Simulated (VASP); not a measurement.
# BP in VASP: single point with PBEsol+D4

Aim: the single point of BP with PBEsol+D4.

Program: VASP 6.6.1. These are calculated values, not measurements. Logs are shortened: lines on timing, memory, paths and dates and some standing lists are left out, and cuts for length are marked.

## (1) The cell of the first run

The cell holds a slab with vacuum, 2 atoms: a = 3.196 Å, b = 3.196 Å, c = 21.340 Å, α = 90.00°, β = 90.00°, γ = 120.00°.

## (2) Single point, PBEsol+D4

INCAR reads:

```
SYSTEM = BP
  PREC = Accurate
  ENCUT = 420
  EDIFF = 1E-6
  ISMEAR = 0
  SIGMA = 0.04
  LREAL = .False.
  LASPH = .True.
  NELM = 120
  ALGO = Normal
  ISIF = 2
  LWAVE = .False.
  LCHARG = .False.
  LDIPOL = .True.
  IDIPOL = 3
  DIPOL = 0.5 0.5 0.646
  GGA = PS
  IVDW = 13
  NBANDS = 11
  GGA_COMPAT = .False.
  NELMDL = -8
```

KPOINTS reads:

```
Automatic mesh
0
Gamma
  12 12 1
  0 0 0
```

POSCAR reads:

```
BP
1.0
    3.1955476002      0.0000000000      0.0000000000
   -1.5977738001      2.7674254008      0.0000000000
    0.0000000000      0.0000000000     21.3400000000
B P
1 1
Direct
    0.3333333333      0.6666666667      0.6462507221
    0.0000000000      0.0000000000      0.6452106551
```

Potentials or basis: VASP PAW PBE potentials, release 64 (B, P).

Run with:

```sh
> cat potpaw_PBE.64/B/POTCAR potpaw_PBE.64/P/POTCAR > POTCAR
> mpirun -np 1 vasp_std > vasp.out
```

OUTCAR:

```text
SYSTEM = BP
   PREC = Accurate
   ENCUT = 420
   EDIFF = 1E-6
   ISMEAR = 0
   LREAL = .False.
   LASPH = .True.
   NELM = 120
   ISIF = 2
   GGA = PS
   IVDW = 13
   NELMDL = -8

 ion  position               nearest neighbor table
   1  0.333  0.667  0.646-   2 1.85   2 1.85   2 1.85
   2  0.000  0.000  0.645-   1 1.85   1 1.85   1 1.85

  LATTYP: Found a hexagonal cell.
 ALAT       =     3.1955476002
 C/A-ratio  =     6.6780416598

  Lattice vectors:

 A1 = (   3.1955476002,   0.0000000000,   0.0000000000)
 A2 = (  -1.5977738001,   2.7674254008,   0.0000000000)
 A3 = (   0.0000000000,   0.0000000000,  21.3400000000)

Analysis of symmetry for initial positions (statically):
=====================================================================
 Subroutine PRICEL returns:
 Original cell was already a primitive cell.

 Routine SETGRP: Setting up the symmetry group for a
 hexagonal supercell.

 Subroutine GETGRP returns: Found  6 space group operations
 (whereof  6 operations were pure point group operations)
 out of a pool of 24 trial point group operations.

The static configuration has the point symmetry C_3v.

Analysis of symmetry for dynamics (positions and initial velocities):
=====================================================================
 Subroutine PRICEL returns:
 Original cell was already a primitive cell.

 Routine SETGRP: Setting up the symmetry group for a
 hexagonal supercell.

 Subroutine GETGRP returns: Found  6 space group operations
 (whereof  6 operations were pure point group operations)
 out of a pool of 24 trial point group operations.

The dynamic configuration has the point symmetry C_3v.

 Subroutine INISYM returns: Found  6 space group operations
 (whereof  6 operations are pure point group operations),
 and found     1 'primitive' translations

----------------------------------------------------------------------------------------

                                     Primitive cell

  volume of cell :     188.7190

  direct lattice vectors                    reciprocal lattice vectors
     3.195547600  0.000000000  0.000000000     0.312935410  0.180673343  0.000000000
    -1.597773800  2.767425401  0.000000000     0.000000000  0.361346687  0.000000000
     0.000000000  0.000000000 21.340000000     0.000000000  0.000000000  0.046860356

  length of vectors
     3.195547600  3.195547600 21.340000000     0.361346687  0.361346687  0.046860356

  position of ions in fractional coordinates (direct lattice)
     0.333333333  0.666666667  0.646250722
     0.000000000  0.000000000  0.645210655

  ion indices of the primitive-cell ions
   primitive index   ion index
                 1           1
                 2           2

----------------------------------------------------------------------------------------

 KPOINTS: Automatic mesh

Automatic generation of k-mesh.
 Grid dimensions read from file:
 generate k-points for:   12   12    1

 Generating k-lattice:

  Cartesian coordinates                     Fractional coordinates (reciprocal lattice)
     0.026077951  0.015056112  0.000000000     0.083333333 -0.000000000  0.000000000
     0.000000000  0.030112224  0.000000000     0.000000000  0.083333333  0.000000000
     0.000000000  0.000000000  0.046860356     0.000000000  0.000000000  1.000000000

  Length of vectors
     0.030112224  0.030112224  0.046860356

  Shift w.r.t. Gamma in fractional coordinates (k-lattice)
     0.000000000  0.000000000  0.000000000

 Subroutine IBZKPT returns following result:
 ===========================================

 Found     19 irreducible k-points:

 Following reciprocal coordinates:
            Coordinates               Weight
  0.000000  0.000000  0.000000      1.000000
  0.083333 -0.000000  0.000000      6.000000
  0.166667 -0.000000  0.000000      6.000000
  0.250000 -0.000000  0.000000      6.000000
  0.333333  0.000000  0.000000      6.000000
  0.416667 -0.000000  0.000000      6.000000
[... 11 lines left out ...]
  0.333333  0.250000  0.000000     12.000000
  0.333333  0.333333  0.000000      2.000000
   k-points           NKPTS =     19   k-points in BZ     NKDIM =     19   number of bands    NBANDS=     11
   number of dos      NEDOS =    301   number of ions     NIONS =      2
   total plane-waves  NPLWV =  82944
   dimension x,y,z NGX =    24 NGY =   24 NGZ =  144
   dimension x,y,z NGXF=    48 NGYF=   48 NGZF=  288
   ions per type =               1   1
   NGX,Y,Z   is equivalent  to a cutoff of  12.49, 12.49, 11.22 a.u.
   NGXF,Y,Z  is equivalent  to a cutoff of  24.97, 24.97, 22.44 a.u.
 SYSTEM =  BP
   PREC   = accura    normal or accurate (medium, high low for compatibility)
   ISTART =      0    job   : 0-new  1-cont  2-samecut
   ICHARG =      2    charge: 1-file 2-atom 10-const
   ISPIN  =      1    spin polarized calculation?
   LNONCOLLINEAR =      F non collinear calculations
   LSORBIT =      F    spin-orbit coupling
   LASPH  =      T    aspherical Exc in radial PAW
   ENCUT  =  420.0 eV  30.87 Ry    5.56 a.u.   5.34  5.34 35.66*2*pi/ulx,y,z
   NELM   =    120;   NELMIN=  2; NELMDL= -8     # of ELM steps
   EDIFF  = 0.1E-05   stopping-criterion for ELM
   LREAL  =      F    real-space projection
   EDIFFG = 0.1E-04   stopping-criterion for IOM
   NSW    =      0    number of steps for IOM
   IBRION =     -1    ionic relax: 0-MD 1-quasi-New 2-CG
   NFREE  =      0    steps in history (QN), initial steepest desc. (CG)
   ISIF   =      2    stress and relaxation
   ISYM   =      2    0-nonsym 1-usesym 2-fastsym
   POTIM  = 0.5000    time-step for ionic-motion
   TEBEG  =    0.0;   TEEND  =   0.0 temperature during run
   PSTRESS=    0.0 pullay stress
   NELECT =       8.0000    total number of electrons
   NUPDOWN=      -1.0000    fix difference up-down
   EMIN   =  10.00;   EMAX   =-10.00  energy-range for DOS
   EFERMI =   0.00;   METHOD = LEGACY
   ISMEAR =     0;   SIGMA  =   0.04  broadening in eV -4-tet -1-fermi 0-gaus
   EFERMI_NEDOS =   21; number of points for ismear=-14 and -15
   IALGO  =     38    algorithm
   IMIX   =      4    mixing-type and parameters
     AMIX     =   0.40;   BMIX     =  1.00
     AMIX_MAG =   1.60;   BMIX_MAG =  1.00
  volume/ion in A,a.u.               =      94.36       636.77
  Fermi-wavevector in a.u.,A,eV,Ry     =   0.570821  1.078694  4.433270  0.325836
  Thomas-Fermi vector in A             =   1.611030
   LORBIT       =      0    0 simple, 1 ext, 2 COOP (PROOUT), +10 PAW based schemes
   GGA     = PS    functional components
   LHFCALC =     F    Hartree Fock is set to
   AEXX    =    0.0000 exact exchange contribution
   IVDW    =    13    specifies the selected vdW correction
   LEPSILON=     F    determine dielectric tensor
   LRPA    =     F    only Hartree local field effects (RPA)
 non-spin polarized calculation
 Gauss-broadening in eV      SIGMA  =   0.04
  energy-cutoff  :      420.00
  volume of cell :      188.72
 maximum number of plane-waves:      3731
 NGX is ok and might be reduce to    24
   NGX = 11   NGY = 11   NGZ = 71

 dipolmoment           0.000000      0.000000     -0.000000 electrons x Angstroem

 number of electron       8.0000001 magnetization

 dipolmoment           0.000000      0.000000      0.000581 electrons x Angstroem

 Free energy of the ion-electron system (eV)
  ---------------------------------------------------
  ext. energy  EPLUGINS =         0.00000000
  ---------------------------------------------------
  free energy    TOTEN  =       -12.71029165 eV

  energy without entropy =      -12.71029165  energy(sigma->0) =      -12.71029165

 E-fermi :  -3.4413     XC(G=0):  -2.0278

 val. band max:       -3.6395963450   @ k =   0.3333   0.3333   0.0000
 cond. band min:      -2.7732908300   @ k =   0.3333   0.3333   0.0000
 fundamental gap:      0.8663055149
 Fermi energy:        -3.4413393826

 k-point     1 :       0.0000    0.0000    0.0000
  band No.  band energies     occupation
      1     -17.3895      2.00000
      2      -7.8748      2.00000
      3      -5.2460      2.00000
      4      -5.2460      2.00000
      5       0.1812      0.00000
      6       1.0464      0.00000
      7       1.0464      0.00000
      8       1.3582      0.00000
      9       1.5600      0.00000
     10       2.1790      0.00000
     11       2.4666      0.00000

 k-point     2 :       0.0833   -0.0000    0.0000
  band No.  band energies     occupation
      1     -17.2825      2.00000
      2      -7.7585      2.00000
      3      -5.7857      2.00000
      4      -5.4564      2.00000
      5       0.2973      0.00000
      6       0.8662      0.00000
      7       1.4860      0.00000
      8       1.4918      0.00000
      9       1.7016      0.00000
     10       2.5937      0.00000
     11       2.6111      0.00000

 k-point     3 :       0.1667   -0.0000    0.0000
  band No.  band energies     occupation
      1     -16.9643      2.00000
      2      -7.4122      2.00000
      3      -7.0598      2.00000
      4      -5.9405      2.00000
      5       0.3462      0.00000
      6       0.7816      0.00000
      7       1.8897      0.00000
      8       2.1116      0.00000
      9       2.6523      0.00000
     10       2.9814      0.00000
     11       3.1571      0.00000
[... 197 lines left out ...]
 k-point    18 :       0.3333    0.2500    0.0000
  band No.  band energies     occupation
      1     -14.1535      2.00000
      2     -11.4782      2.00000
      3      -9.5478      2.00000
      4      -4.1521      2.00000
      5      -2.3043      0.00000
      6       2.8885      0.00000
      7       3.0356      0.00000
      8       4.4549      0.00000
      9       5.5602      0.00000
     10       6.4426      0.00000
     11       6.5941      0.00000

 k-point    19 :       0.3333    0.3333    0.0000
  band No.  band energies     occupation
      1     -13.8907      2.00000
      2     -11.5365      2.00000
      3      -9.9996      2.00000
      4      -3.6396      2.00000
      5      -2.7733      0.00000
      6       2.6607      0.00000
      7       3.7499      0.00000
      8       4.8396      0.00000
      9       6.0775      0.00000
     10       7.1369      0.00000
     11       7.2439      0.00000

------------------------ aborting loop because EDIFF is reached ----------------------------------------

 vacuum level on the upper side and lower side of the slab       (xc-potential included)        -0.111        -0.122

  DFT-D4 for vdW energy calculation

  Edisp (eV):   -0.13942

  FORCE on cell =-STRESS in cart. coord.  units (eV):
  Direction    XX          YY          ZZ          XY          YZ          ZX
  --------------------------------------------------------------------------------------
  -------------------------------------------------------------------------------------
  Total       0.01893     0.01893    -0.00605     0.00000     0.00000     0.00000
  in kB       0.16069     0.16069    -0.05134     0.00000     0.00000     0.00000
  external pressure =        0.09 kB  Pullay stress =        0.00 kB

 VOLUME and BASIS-vectors are now :
 -----------------------------------------------------------------------------
  energy-cutoff  :      420.00
  volume of cell :      188.72
      direct lattice vectors                 reciprocal lattice vectors
     3.195547600  0.000000000  0.000000000     0.312935410  0.180673343  0.000000000
    -1.597773800  2.767425401  0.000000000     0.000000000  0.361346687  0.000000000
     0.000000000  0.000000000 21.340000000     0.000000000  0.000000000  0.046860356

 POSITION                                       TOTAL-FORCE (eV/Angst)
 -----------------------------------------------------------------------------------
     -0.00000      1.84495     13.79099        -0.000000      0.000000     -0.058937
      0.00000      0.00000     13.76880         0.000000      0.000000      0.058937
 -----------------------------------------------------------------------------------
    total drift:                                0.000000     -0.000000      0.000104

  FREE ENERGIE OF THE ION-ELECTRON SYSTEM (eV)
  ---------------------------------------------------
  free  energy   TOTEN  =       -12.8497069450 eV

  energy  without entropy=      -12.8497069450  energy(sigma->0) =      -12.84970695

 vacuum level on the upper side and lower side of the slab         1.385         1.373
```

Wall time 21 s (1 thread of Intel Xeon 6975P-C (Granite Rapids), shared host); peak memory 0.27 GiB.

What came out:

```
Free energy                : -12.8497 eV
Largest force              : 0.059 eV/Å
Band gap on the k mesh     : 0.87 eV
Dispersion energy per atom : -0.070 eV
```

Forces on the atoms (eV/Å):
```
B    0.000  0.000 -0.059
P    0.000  0.000  0.059
```

Levels at points of the mesh, in eV from the valence-band top:
| k point | band 2 | band 3 | band 4 | band 5 | band 6 | band 7 |
| --- | --- | --- | --- | --- | --- | --- |
| (0.00, 0.00, 0.00) | -4.24 | -1.61 | -1.61 | 3.82 | 4.69 | 4.69 |
| (0.50, 0.00, 0.00) | -8.37 | -3.64 | -1.08 | 1.43 | 2.86 | 7.92 |

Caveat: the PAW data sets were made with another functional, which shifts forces and pressure a little.
